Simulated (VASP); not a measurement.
# NaF (P6_3/mmc) in VASP: notebook, part 2 of 2

VASP 6.6.1. Earlier steps stand in the parts before.

**3. Single point, r2SCAN**

The input, POSCAR:

```
NaF
1.0
    3.8680646607      0.0000000000      0.0000000000
   -1.9340323304      3.3498422596      0.0000000000
    0.0000000000      0.0000000000      4.5513806589
Na F
2 2
Direct
    0.3333333333      0.6666666667     -0.0625000000
    0.6666666667      0.3333333333      0.4375000000
    0.3333333333      0.6666666667      0.4375000000
    0.6666666667      0.3333333333      0.9375000000
```

The input, INCAR.step1:

```
SYSTEM = NaF
  ALGO = Normal
  EDIFF = 1E-4
  ENCUT = 520
  GGA = PE
  ISMEAR = 0
  LASPH = .TRUE.
  LCHARG = .FALSE.
  LREAL = .FALSE.
  LWAVE = .TRUE.
  NBANDS = 22
  NELM = 80
  PREC = Accurate
  SIGMA = 0.01
```

The input, INCAR.step2:

```
SYSTEM = NaF
  ALGO = Normal
  EDIFF = 1E-6
  ENCUT = 520
  ISIF = 2
  ISMEAR = 0
  ISTART = 1
  LASPH = .TRUE.
  LCHARG = .TRUE.
  LELF = .TRUE.
  LMIXTAU = .TRUE.
  LREAL = .FALSE.
  LVHAR = .TRUE.
  LWAVE = .FALSE.
  METAGGA = R2SCAN
  NBANDS = 22
  NELM = 80
  PREC = Accurate
  SIGMA = 0.01
```

The input, KPOINTS:

```
k-points
0
G
  12 12 6
  0 0 0
```

Potentials or basis: VASP PAW PBE potentials, release 64 (Na_pv, F).

Launch:

```bash
$ cat potpaw_PBE.64/Na_pv/POTCAR potpaw_PBE.64/F/POTCAR > POTCAR
$ cp INCAR.step1 INCAR
$ mpirun -np 1 vasp_std > vasp.out
$ cp INCAR.step2 INCAR
$ mpirun -np 1 vasp_std > vasp.out
```

OUTCAR:

```text
SYSTEM = NaF
   EDIFF = 1E-6
   ENCUT = 520
   ISIF = 2
   ISMEAR = 0
   ISTART = 1
   LASPH = .TRUE.
   LREAL = .FALSE.
   METAGGA = R2SCAN
   NELM = 80
   PREC = Accurate

 ion  position               nearest neighbor table
   1  0.333  0.667  0.938-   4 2.23   4 2.23   4 2.23   3 2.28   3 2.28
   2  0.667  0.333  0.438-   3 2.23   3 2.23   3 2.23   4 2.28   4 2.28
   3  0.333  0.667  0.438-   2 2.23   2 2.23   2 2.23   1 2.28   1 2.28
   4  0.667  0.333  0.938-   1 2.23   1 2.23   1 2.23   2 2.28   2 2.28

  LATTYP: Found a hexagonal cell.
 ALAT       =     3.8680646607
 C/A-ratio  =     1.1766557848

  Lattice vectors:

 A1 = (   3.8680646607,   0.0000000000,   0.0000000000)
 A2 = (  -1.9340323304,   3.3498422596,   0.0000000000)
 A3 = (   0.0000000000,   0.0000000000,   4.5513806589)

Analysis of symmetry for initial positions (statically):
=====================================================================
 Subroutine PRICEL returns:
 Original cell was already a primitive cell.

 Routine SETGRP: Setting up the symmetry group for a
 hexagonal supercell.

 Subroutine GETGRP returns: Found 24 space group operations
 (whereof  6 operations were pure point group operations)
 out of a pool of 24 trial point group operations.

The static configuration has the point symmetry C_3v.
 The point group associated with its full space group is D_6h.

Analysis of symmetry for dynamics (positions and initial velocities):
=====================================================================
 Subroutine PRICEL returns:
 Original cell was already a primitive cell.

 Routine SETGRP: Setting up the symmetry group for a
 hexagonal supercell.

 Subroutine GETGRP returns: Found 24 space group operations
 (whereof  6 operations were pure point group operations)
 out of a pool of 24 trial point group operations.

The dynamic configuration has the point symmetry C_3v.
 The point group associated with its full space group is D_6h.
[... 121 lines left out ...]
   IMIX   =      4    mixing-type and parameters
     AMIX     =   0.40;   BMIX     =  1.00
     AMIX_MAG =   1.60;   BMIX_MAG =  1.00
  volume/ion in A,a.u.               =      14.74        99.49
  Fermi-wavevector in a.u.,A,eV,Ry     =   1.277146  2.413455 22.192476  1.631101
  Thomas-Fermi vector in A             =   2.409762
   LORBIT       =      0    0 simple, 1 ext, 2 COOP (PROOUT), +10 PAW based schemes
   METAGGA = R2SCAN    functional components
   LHFCALC =     F    Hartree Fock is set to
   AEXX    =    0.0000 exact exchange contribution
   IVDW    =     0    specifies the selected vdW correction
   LEPSILON=     F    determine dielectric tensor
   LRPA    =     F    only Hartree local field effects (RPA)
 non-spin polarized calculation
 Gauss-broadening in eV      SIGMA  =   0.01
  energy-cutoff  :      520.00
  volume of cell :       58.97
 maximum number of plane-waves:      1608
 NGX is ok and might be reduce to    30

 number of electron      27.9999962 magnetization

 Free energy of the ion-electron system (eV)
  ---------------------------------------------------
  ext. energy  EPLUGINS =         0.00000000
  ---------------------------------------------------
  free energy    TOTEN  =       -24.94159973 eV

  energy without entropy =      -24.94159973  energy(sigma->0) =      -24.94159973

 E-fermi :  -3.2706     XC(G=0):  -8.7012

 val. band max:       -3.4029678681   @ k =   0.0000   0.0000   0.0000
 cond. band min:       2.9462170578   @ k =   0.0000   0.0000   0.0000
 fundamental gap:      6.3491849259
 Fermi energy:        -3.2705796084

 k-point     1 :       0.0000    0.0000    0.0000
  band No.  band energies     occupation
      1     -23.6543      2.00000
      2     -23.4339      2.00000
      3     -23.0561      2.00000
      4     -23.0119      2.00000
      5     -23.0117      2.00000
      6     -22.9642      2.00000
[... 589 lines left out ...]
     21      14.0051      0.00000
     22      14.1013      0.00000

 [... further k-points ...]

------------------------ aborting loop because EDIFF is reached ----------------------------------------

  FORCE on cell =-STRESS in cart. coord.  units (eV):
  Direction    XX          YY          ZZ          XY          YZ          ZX
  --------------------------------------------------------------------------------------
  -------------------------------------------------------------------------------------
  Total       -0.1751954     -0.1751954     -0.1983450      0.0000000     -0.0000000      0.0000000
  in kB       -4.7596182     -4.7596182     -5.3885343      0.0000000     -0.0000000      0.0000000
  external PRESSURE =      -4.9692569 kB  Pullay stress =       0.0000000 kB

 VOLUME and BASIS-vectors are now :
 -----------------------------------------------------------------------------
  energy-cutoff  :      520.00
  volume of cell :       58.97
      direct lattice vectors                 reciprocal lattice vectors
     3.868064661  0.000000000  0.000000000     0.258527219  0.149260760  0.000000000
    -1.934032330  3.349842260  0.000000000     0.000000000  0.298521519  0.000000000
     0.000000000  0.000000000  4.551380659     0.000000000  0.000000000  0.219713550

 POSITION                                       TOTAL-FORCE (eV/Angst)
 -----------------------------------------------------------------------------------
     -0.00000      2.23323      4.26692         0.000000      0.000000      0.000000
      1.93403      1.11661      1.99123        -0.000000     -0.000000      0.000000
     -0.00000      2.23323      1.99123         0.000000      0.000000      0.000000
      1.93403      1.11661      4.26692         0.000000      0.000000     -0.000000
 -----------------------------------------------------------------------------------
    total drift:                               -0.000000      0.000000      0.000000

  FREE ENERGIE OF THE ION-ELECTRON SYSTEM (eV)
  ---------------------------------------------------
  free  energy   TOTEN  =       -24.9415997349 eV

  energy  without entropy=      -24.9415997349  energy(sigma->0) =      -24.94159973
```

OSZICAR.step1:

```text
N       E                     dE             d eps       ncg     rms          rms(c)
DAV:   1     0.322098505894E+03    0.32210E+03   -0.15194E+04  3356   0.154E+03
DAV:   2     0.961105094559E+01   -0.31249E+03   -0.29419E+03  3578   0.454E+02
DAV:   3    -0.186079086775E+02   -0.28219E+02   -0.28069E+02  4064   0.134E+02
DAV:   4    -0.191753690607E+02   -0.56746E+00   -0.56730E+00  3590   0.212E+01
DAV:   5    -0.191864397521E+02   -0.11071E-01   -0.11071E-01  3860   0.279E+00    0.823E+00
DAV:   6    -0.169892230572E+02    0.21972E+01   -0.84803E+00  4938   0.201E+01    0.277E+00
DAV:   7    -0.169507152582E+02    0.38508E-01   -0.89120E-02  3500   0.264E+00    0.165E+00
DAV:   8    -0.169589594622E+02   -0.82442E-02   -0.72020E-02  3392   0.407E+00    0.254E-01
DAV:   9    -0.169644357142E+02   -0.54763E-02   -0.15339E-02  3650   0.887E-01    0.185E-01
DAV:  10    -0.169645818766E+02   -0.14616E-03   -0.34372E-03  3868   0.648E-01    0.244E-02
DAV:  11    -0.169645996334E+02   -0.17757E-04   -0.12018E-04  3746   0.973E-02
   1 F= -.16964600E+02 E0= -.16964600E+02  d E =-.217139E-18
```

It took 3.2 min on 1 thread of Intel Xeon 6975P-C (Granite Rapids), shared host; peak memory 0.22 GiB.

What came out:

| Property | Result |
| --- | --- |
| Free energy | -24.9416 eV |
| Pressure | -0.5 GPa |
| Band gap on the k mesh | 6.35 eV |

Caveat: the structure was generated, so it needn't be the stable form of NaF; the PAW data sets were made with another functional, which shifts forces and pressure a little. A k mesh can miss the band edges.
